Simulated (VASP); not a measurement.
Runs of VASP 6.6.1 on ZnS. The structure is that of space group P6_3mc (No. 186), or close to it. The cells are those of the table. 

| cell | gap on the mesh (eV) | pressure (GPa) | largest force (eV/Å) |
| --- | --- | --- | --- |
| a = 3.659, b = 3.659, c = 6.483 Å, angles 90.0, 90.0, 120.0°, 4 atoms | 2.74 | (c) | 0.76 |
| a = 3.659, b = 3.659, c = 6.733 Å, angles 90.0, 90.0, 120.0°, 4 atoms | 2.40 | 3.2 | 0.65 |
| a = 3.506, b = 3.506, c = 5.735 Å, angles 90.0, 90.0, 120.0°, 4 atoms | 3.56 | (b) | 0.75 |
| a = 3.811, b = 3.811, c = 5.735 Å, angles 90.0, 90.0, 120.0°, 4 atoms | 2.85 | 8.4 | 0.47 |
| a = 3.506, b = 3.506, c = 6.483 Å, angles 90.0, 90.0, 120.0°, 4 atoms | 2.67 | 17.5 | 1.44 |
| a = 3.659, b = 3.659, c = 5.735 Å, angles 90.0, 90.0, 120.0°, 4 atoms | 3.34 | (a) | 0.01 |

Alike in all rows: task single point; level r2SCAN; potentials or basis VASP PAW PBE potentials, release 64 (Zn, S); no spin polarisation; k mesh 6 × 6 × 4; cutoff (eV) 550; smearing gaussian 0.05 eV.

Task: Fill in the values left out.

Result: (a) 18.6; (b) 34.3; (c) 5.4.

Caveats: the PAW data sets were made with another functional, which shifts forces and pressure a little; the stress differs along the axes, from -4 to 10 GPa (at least some runs); the stress differs along the axes, from -7 to 8 GPa (at least some runs); the stress differs along the axes, from 29 to 37 GPa (at least some runs); the stress differs along the axes, from 4 to 17 GPa (at least some runs); the stress differs along the axes, from -1 to 26 GPa (at least some runs); the stress differs along the axes, from 17 to 22 GPa (at least some runs).

A k mesh can miss the band edges.

Timing: 6 timed runs behind this (r2SCAN single point; inputs of 4 atoms) took 2.5 to 3.9 min of wall time each (median 3.3 min), on one MPI rank of Intel Xeon (Emerald Rapids) or Intel Xeon 8481C. Launch command: `mpirun -np 1 vasp_std > vasp.out`. The hosts were shared with other jobs, which can slow a run.
